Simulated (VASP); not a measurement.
Wanted: the native input for a VASP 6.6.1 run.

```
Task                   : single point
Functional             : PBE
Potentials or basis    : VASP PAW PBE potentials, release 64 (B, W_sv)
Cutoff                 : 420 eV
k mesh                 : 1 × 1 × 1, shifted
Occupations            : fermi-dirac, width 0.2232 eV
Spin                   : no spin polarisation
Dipole correction      : no
Further INCAR settings : ALGO = Normal; EDIFF = 1e-06; NBANDS = 57; ISYM = 0
```

The structure of B9W lies in POSCAR:

```
B9W
1.0
    5.2893000000      0.0549780000     -0.1542150000
    0.0549780000      5.6170210000     -0.0299570000
   -0.1542150000     -0.0299570000      5.3834570000
B W
18 2
Direct
   -0.0424115526      0.5947521554      0.6987897354
    0.5361728441      0.5321149470      0.3446787933
    0.3212468684      0.8024514563      0.1251190683
    0.4216288669      0.6380710285     -0.3137604351
    0.0004402534      0.8917542322      0.5623544825
    0.2310060639      0.5388196840      0.9514548034
    0.8264541264      0.6370085629      0.2765053178
    0.4884868491      0.3520676050      0.6367179841
    0.2507152549      0.2505844498      0.0332122670
    0.6181263418      1.0076825608      0.0891095629
    0.7040542875      0.5863356781      0.8034620858
    0.9589310688      0.3854358666      0.4409142781
    0.2721174249      0.2655762984      0.3918655722
    1.0772496526      0.0343733141      0.1821830799
    0.5711607017      0.8850683370      0.3699872665
    0.2355969217      0.9129182598      0.4092093373
   -0.1823163487      0.1225538237      0.3645229133
    0.9119771364      0.5566731550      0.0406409509
    0.8244839708      0.1893977098      0.7970221705
    0.3495230409      0.0065849838      0.7751467063
```

These files were run (other wordings do the same):

INCAR

```
PREC = Accurate
ENCUT = 420
EDIFF = 1E-6
ISMEAR = -1
SIGMA = 0.2232
LREAL = F
LASPH = T
NELM = 120
ALGO = Normal
ISIF = 2
LWAVE = F
LCHARG = T
GGA = PE
LELF = T
LVHAR = T
NBANDS = 57
ISYM = 0
GGA_COMPAT = F
```

KPOINTS

```
Automatic mesh
0
Gamma
  1 1 1
  0.25 0.25 0.25
```

Potentials or basis: VASP PAW PBE potentials, release 64 (B, W_sv).

Launch:

```console
$ cat potpaw_PBE.64/B/POTCAR potpaw_PBE.64/W_sv/POTCAR > POTCAR
$ mpirun -np 1 vasp_std > vasp.out
```

Results of the run:

```json
{
 "Pressure": "14.4 GPa",
 "Largest force": "7.348 eV/Å"
}
```

Caveat: the k points lie up to 1.19 Å⁻¹ apart, too coarse for converged energies, forces and pressures; the atoms stand as in a frame of molecular dynamics.

Run time: 24 s on 1 thread of Intel Xeon 8481C, with other jobs on the host, peak memory 0.21 GiB.
